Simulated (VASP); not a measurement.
Runs of VASP 6.6.1 on Si. The structure is that of space group Pm-3m (No. 221), or close to it. The cells are those of the table. 

| task | cell | cutoff (eV) | smearing | gap on the mesh (eV) | pressure (GPa) |
| --- | --- | --- | --- | --- | --- |
| single point | a = 2.515 Å, 1 atom | 520 | fermi-dirac 0.03 eV | none | (a) |
| relaxation of cell and atoms | relaxed from a = 2.391 Å, 1 atom | 600 | gaussian 0.025 eV | none | 0.0 |
| electric field gradients | a = 2.532 Å, 1 atom | 520 | fermi-dirac 0.03 eV | none | 0.0 |
| electric field gradients | a = 2.566 Å, 1 atom | 520 | fermi-dirac 0.03 eV | none | -3.7 |
| single point | a = 2.549 Å, 1 atom | 520 | fermi-dirac 0.03 eV | none | -2.0 |

Alike in all rows: level PBE; potentials or basis VASP PAW PBE potentials, release 64 (Si); no spin polarisation; k mesh 14 × 14 × 14.

Q: Fill in the values left out.

A: (a) 2.1.

A gap of «none» marks levels without a gap at the run's occupations.

Time and hardware: 5 timed runs behind this needed 6.1 to 65 s of wall time each (median 7.4 s), on one MPI rank of Intel Xeon 6975P-C or Intel Xeon 8259CL. The hosts were shared, so the times are rough.
